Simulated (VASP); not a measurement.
# AlCo3 (Pm-3m) in VASP: further runs

AlCo3 is run at these levels: PBEsol; tasks: relaxation of cell and atoms, single point.

Program: VASP 6.6.1. These are calculated values, not measurements. Logs are shortened: lines on timing, memory, paths and dates and some standing lists are left out, and cuts for length are marked.

### 1 The cell of the first run

It takes space group Pm-3m (No. 221, cubic). Conventional cell: a = 3.575 Å, b = 3.575 Å, c = 3.575 Å, α = 90.00°, β = 90.00°, γ = 90.00°. Al (site symmetry m-3m) has 12 Co at 2.53 Å within 3.3 Å. Co (site symmetry 4/mmm) has 4 Al at 2.53 Å and 8 Co at 2.53 Å within 3.3 Å.

### 2 Relaxation of cell and atoms, PBEsol

The input, INCAR:

```
SYSTEM = AlCo3
  ALGO = Fast
  EDIFF = 1E-6
  EDIFFG = -0.01
  ENCUT = 600
  GGA = PS
  IBRION = 2
  ISIF = 3
  ISMEAR = 0
  LASPH = .True.
  LCHARG = .False.
  LREAL = .False.
  LWAVE = .False.
  NELM = 80
  NSW = 80
  PREC = Accurate
  SIGMA = 0.1
```

The input, KPOINTS:

```
k-points
0
Gamma
  12 12 12
  0 0 0
```

The input, POSCAR:

```
AlCo3
1.0
    3.5749480000      0.0000000000      0.0000000000
    0.0000000000      3.5749480000      0.0000000000
    0.0000000000      0.0000000000      3.5749480000
Al Co
1 3
Direct
    0.0000000000      0.0000000000      0.0000000000
    0.5000000000      0.5000000000      0.0000000000
    0.5000000000      0.0000000000      0.5000000000
    0.0000000000      0.5000000000      0.5000000000
```

Potentials or basis: VASP PAW PBE potentials, release 64 (Al, Co).

The run is started by

```sh
$ cat potpaw_PBE.64/Al/POTCAR potpaw_PBE.64/Co/POTCAR > POTCAR
$ mpirun -np 1 vasp_std > vasp.out
```

OUTCAR:

```text
SYSTEM = AlCo3
   EDIFF = 1E-6
   EDIFFG = -0.01
   ENCUT = 600
   GGA = PS
   IBRION = 2
   ISIF = 3
   ISMEAR = 0
   LASPH = .True.
   LREAL = .False.
   NELM = 80
   NSW = 80
   PREC = Accurate

 ion  position               nearest neighbor table
   1  0.000  0.000  0.000-   2 2.53   3 2.53   4 2.53   3 2.53   4 2.53   2 2.53   4 2.53   4 2.53
                             2 2.53   3 2.53   3 2.53   2 2.53
   2  0.500  0.500  0.000-   1 2.53   3 2.53   4 2.53   3 2.53   4 2.53   1 2.53   3 2.53   3 2.53
                             1 2.53   4 2.53   4 2.53   1 2.53
   3  0.500  0.000  0.500-   1 2.53   2 2.53   4 2.53   1 2.53   2 2.53   2 2.53   4 2.53   2 2.53
                             1 2.53   4 2.53   1 2.53   4 2.53
   4  0.000  0.500  0.500-   1 2.53   2 2.53   3 2.53   1 2.53   2 2.53   1 2.53   3 2.53   1 2.53
                             2 2.53   3 2.53   2 2.53   3 2.53

  LATTYP: Found a simple cubic cell.
 ALAT       =     3.5749480000

  Lattice vectors:

 A1 = (   3.5749480000,   0.0000000000,   0.0000000000)
 A2 = (   0.0000000000,   3.5749480000,   0.0000000000)
 A3 = (   0.0000000000,   0.0000000000,   3.5749480000)

Analysis of symmetry for initial positions (statically):
=====================================================================
 Subroutine PRICEL returns:
 Original cell was already a primitive cell.

 Routine SETGRP: Setting up the symmetry group for a
 simple cubic supercell.

 Subroutine GETGRP returns: Found 48 space group operations
 (whereof 48 operations were pure point group operations)
 out of a pool of 48 trial point group operations.

The static configuration has the point symmetry O_h .

Analysis of symmetry for dynamics (positions and initial velocities):
=====================================================================
 Subroutine PRICEL returns:
 Original cell was already a primitive cell.

 Routine SETGRP: Setting up the symmetry group for a
 simple cubic supercell.

 Subroutine GETGRP returns: Found 48 space group operations
 (whereof 48 operations were pure point group operations)
 out of a pool of 48 trial point group operations.

The dynamic configuration has the point symmetry O_h .

 Subroutine INISYM returns: Found 48 space group operations
 (whereof 48 operations are pure point group operations),
 and found     1 'primitive' translations

----------------------------------------------------------------------------------------

                                     Primitive cell

  volume of cell :      45.6887

  direct lattice vectors                    reciprocal lattice vectors
     3.574948000  0.000000000  0.000000000     0.279724348  0.000000000  0.000000000
     0.000000000  3.574948000  0.000000000     0.000000000  0.279724348  0.000000000
     0.000000000  0.000000000  3.574948000     0.000000000  0.000000000  0.279724348

  length of vectors
     3.574948000  3.574948000  3.574948000     0.279724348  0.279724348  0.279724348

  position of ions in fractional coordinates (direct lattice)
     0.000000000  0.000000000  0.000000000
     0.500000000  0.500000000  0.000000000
     0.500000000  0.000000000  0.500000000
     0.000000000  0.500000000  0.500000000

  ion indices of the primitive-cell ions
   primitive index   ion index
                 1           1
                 2           2
                 3           3
                 4           4

----------------------------------------------------------------------------------------

 KPOINTS: k-points

Automatic generation of k-mesh.
 Grid dimensions read from file:
 generate k-points for:   12   12   12

 Generating k-lattice:

  Cartesian coordinates                     Fractional coordinates (reciprocal lattice)
     0.023310362  0.000000000  0.000000000     0.083333333  0.000000000  0.000000000
     0.000000000  0.023310362  0.000000000     0.000000000  0.083333333  0.000000000
     0.000000000  0.000000000  0.023310362     0.000000000  0.000000000  0.083333333

  Length of vectors
     0.023310362  0.023310362  0.023310362

  Shift w.r.t. Gamma in fractional coordinates (k-lattice)
     0.000000000  0.000000000  0.000000000

 Subroutine IBZKPT returns following result:
 ===========================================

 Found     84 irreducible k-points:

 Following reciprocal coordinates:
            Coordinates               Weight
  0.000000  0.000000  0.000000      1.000000
  0.083333  0.000000  0.000000      6.000000
  0.166667  0.000000  0.000000      6.000000
  0.250000  0.000000  0.000000      6.000000
  0.333333  0.000000  0.000000      6.000000
  0.416667  0.000000  0.000000      6.000000
[... 16 lines left out ...]
  0.333333  0.333333  0.000000     12.000000
  0.416667  0.333333  0.000000     24.000000
 [... further k-points ...]
   k-points           NKPTS =     84   k-points in BZ     NKDIM =     84   number of bands    NBANDS=     19
   number of dos      NEDOS =    301   number of ions     NIONS =      4
   total plane-waves  NPLWV =  27000
   dimension x,y,z NGX =    30 NGY =   30 NGZ =   30
   dimension x,y,z NGXF=    60 NGYF=   60 NGZF=   60
   ions per type =               1   3
   NGX,Y,Z   is equivalent  to a cutoff of  13.95, 13.95, 13.95 a.u.
   NGXF,Y,Z  is equivalent  to a cutoff of  27.90, 27.90, 27.90 a.u.
 SYSTEM =  AlCo3
   PREC   = accura    normal or accurate (medium, high low for compatibility)
   ISTART =      0    job   : 0-new  1-cont  2-samecut
   ICHARG =      2    charge: 1-file 2-atom 10-const
   ISPIN  =      1    spin polarized calculation?
   LNONCOLLINEAR =      F non collinear calculations
   LSORBIT =      F    spin-orbit coupling
   LASPH  =      T    aspherical Exc in radial PAW
   ENCUT  =  600.0 eV  44.10 Ry    6.64 a.u.   7.14  7.14  7.14*2*pi/ulx,y,z
   NELM   =     80;   NELMIN=  2; NELMDL= -5     # of ELM steps
   EDIFF  = 0.1E-05   stopping-criterion for ELM
   LREAL  =      F    real-space projection
   EDIFFG = -.1E-01   stopping-criterion for IOM
   NSW    =     80    number of steps for IOM
   IBRION =      2    ionic relax: 0-MD 1-quasi-New 2-CG
   NFREE  =      1    steps in history (QN), initial steepest desc. (CG)
   ISIF   =      3    stress and relaxation
   ISYM   =      2    0-nonsym 1-usesym 2-fastsym
   POTIM  = 0.5000    time-step for ionic-motion
   TEBEG  =    0.0;   TEEND  =   0.0 temperature during run
   PSTRESS=    0.0 pullay stress
   NELECT =      30.0000    total number of electrons
   NUPDOWN=      -1.0000    fix difference up-down
   EMIN   =  10.00;   EMAX   =-10.00  energy-range for DOS
   EFERMI =   0.00;   METHOD = LEGACY
   ISMEAR =     0;   SIGMA  =   0.10  broadening in eV -4-tet -1-fermi 0-gaus
   EFERMI_NEDOS =   21; number of points for ismear=-14 and -15
   IALGO  =     68    algorithm
   IMIX   =      4    mixing-type and parameters
     AMIX     =   0.40;   BMIX     =  1.00
     AMIX_MAG =   1.60;   BMIX_MAG =  1.00
  volume/ion in A,a.u.               =      11.42        77.08
  Fermi-wavevector in a.u.,A,eV,Ry     =   1.422915  2.688919 27.547527  2.024686
  Thomas-Fermi vector in A             =   2.543568
   LORBIT       =      0    0 simple, 1 ext, 2 COOP (PROOUT), +10 PAW based schemes
   GGA     = PS    functional components
   LHFCALC =     F    Hartree Fock is set to
   AEXX    =    0.0000 exact exchange contribution
   IVDW    =     0    specifies the selected vdW correction
   LEPSILON=     F    determine dielectric tensor
   LRPA    =     F    only Hartree local field effects (RPA)
 conjugate gradient relaxation of ions
 non-spin polarized calculation
 RMM-DIIS sequential band-by-band and
 Gauss-broadening in eV      SIGMA  =   0.10
  energy-cutoff  :      600.00
  volume of cell :       45.69
 maximum number of plane-waves:      1568
 NGX is ok and might be reduce to    30
   NGX = 15   NGY = 15   NGZ = 15

--------------------------------------- Ionic step        1  -------------------------------------------

 number of electron      29.9999990 magnetization

 Free energy of the ion-electron system (eV)
  ---------------------------------------------------
  ext. energy  EPLUGINS =         0.00000000
  ---------------------------------------------------
  free energy    TOTEN  =       -27.79429247 eV

  energy without entropy =      -27.75398468  energy(sigma->0) =      -27.77413857

 E-fermi :   9.6526     XC(G=0): -12.8659

 val. band max:        9.6520726100   @ k =   0.0833   0.0000   0.0000
 cond. band min:       9.6546878853   @ k =   0.5000   0.3333   0.1667
 fundamental gap:      0.0026152753
 Fermi energy:         9.6525909533

 k-point     1 :       0.0000    0.0000    0.0000
  band No.  band energies     occupation
      1      -0.0511      2.00000
      2       5.4513      2.00000
      3       6.3061      2.00000
      4       6.3061      2.00000
      5       6.7102      2.00000
      6       6.7102      2.00000
[... 11 lines left out ...]
     18      10.7048      0.00000
     19      10.7048      0.00000
[... 566 lines left out ...]
 POSITION                                       TOTAL-FORCE (eV/Angst)
 -----------------------------------------------------------------------------------
      0.00000      0.00000      0.00000        -0.000000     -0.000000      0.000000
      1.70446      1.70446     -0.00000        -0.000000     -0.000000      0.000000
      1.70446      0.00000      1.70446        -0.000000      0.000000      0.000000
      0.00000      1.70446      1.70446         0.000000     -0.000000      0.000000
 -----------------------------------------------------------------------------------
    total drift:                                0.000000      0.000000     -0.000000

  FREE ENERGIE OF THE ION-ELECTRON SYSTEM (eV)
  ---------------------------------------------------
  free  energy   TOTEN  =       -27.7807075699 eV

  energy  without entropy=      -27.7477304439  energy(sigma->0) =      -27.76421901

--------------------------------------- Ionic step        3  -------------------------------------------

 number of electron      30.0000002 magnetization

 Free energy of the ion-electron system (eV)
  ---------------------------------------------------
  ext. energy  EPLUGINS =         0.00000000
  ---------------------------------------------------
  free energy    TOTEN  =       -27.94227838 eV

  energy without entropy =      -27.90582797  energy(sigma->0) =      -27.92405317

 E-fermi :  10.6561     XC(G=0): -13.2553

 val. band max:       10.6506056647   @ k =   0.4167   0.3333   0.0000
 cond. band min:      10.6570562317   @ k =   0.5000   0.3333   0.1667
 fundamental gap:      0.0064505670
 Fermi energy:        10.6561108415

 k-point     1 :       0.0000    0.0000    0.0000
  band No.  band energies     occupation
      1       0.4918      2.00000
      2       6.0296      2.00000
      3       6.9492      2.00000
      4       6.9492      2.00000
      5       7.3883      2.00000
      6       7.3883      2.00000
[... 11 lines left out ...]
     18      11.7620      0.00000
     19      11.7620      0.00000
[... 528 lines left out ...]
 POSITION                                       TOTAL-FORCE (eV/Angst)
 -----------------------------------------------------------------------------------
      0.00000      0.00000      0.00000        -0.000000     -0.000000      0.000000
      1.74533      1.74533     -0.00000        -0.000000     -0.000000      0.000000
      1.74533      0.00000      1.74533        -0.000000      0.000000      0.000000
      0.00000      1.74533      1.74533         0.000000     -0.000000      0.000000
 -----------------------------------------------------------------------------------
    total drift:                                0.000000      0.000000     -0.000000

  FREE ENERGIE OF THE ION-ELECTRON SYSTEM (eV)
  ---------------------------------------------------
  free  energy   TOTEN  =       -27.9422783784 eV

  energy  without entropy=      -27.9058279708  energy(sigma->0) =      -27.92405317

 reached required accuracy - stopping structural energy minimisation
```

Wall time 2.2 min (1 thread of Intel Xeon 6975P-C (Granite Rapids), shared host); peak memory 0.22 GiB.

Results:

| Item | Value |
| --- | --- |
| Free energy | -27.9423 eV |
| Relaxed volume | 10.63 Å³/atom |
| Relaxed cell | a = 3.491 Å, b = 3.491 Å, c = 3.491 Å, α = 90.00°, β = 90.00°, γ = 90.00° |
| Space group after relaxing (to 0.1 Å) | Pm-3m (No. 221) |
| Energy gained by relaxing | 37.0 meV/atom |
| Ionic steps | 3 |
| Pressure after relaxing | 0.1 GPa |
| Band gap on the k mesh | zero (bands 15 and 16 overlap by 1.14 eV) |

Step by step:
| step | energy change (eV) | largest force (eV/Å) | pressure (GPa) | volume (Å³) |
| --- | --- | --- | --- | --- |
| 1 | 0.0000 | 0.0000 | -13.50 | 45.69 |
| 2 | 0.0136 | 0.0000 | 19.00 | 39.61 |
| 3 | -0.1480 | 0.0000 | 0.06 | 42.53 |

Final structure:
```xyz
4
Lattice="3.4907 0.0000 0.0000 0.0000 3.4907 0.0000 0.0000 0.0000 3.4907" Properties=species:S:1:pos:R:3 pbc="T T T"
Al    0.0000    0.0000    0.0000
Co    1.7453    1.7453    0.0000
Co    1.7453    0.0000    1.7453
Co    0.0000    1.7453    1.7453
```

Caveat: the PAW data sets were made with another functional, which shifts forces and pressure a little; the run has no spin polarisation. Spin polarisation is off, so any magnetic state and its effect on volume and gap are missing.

(Continued in part 2 of 2.)
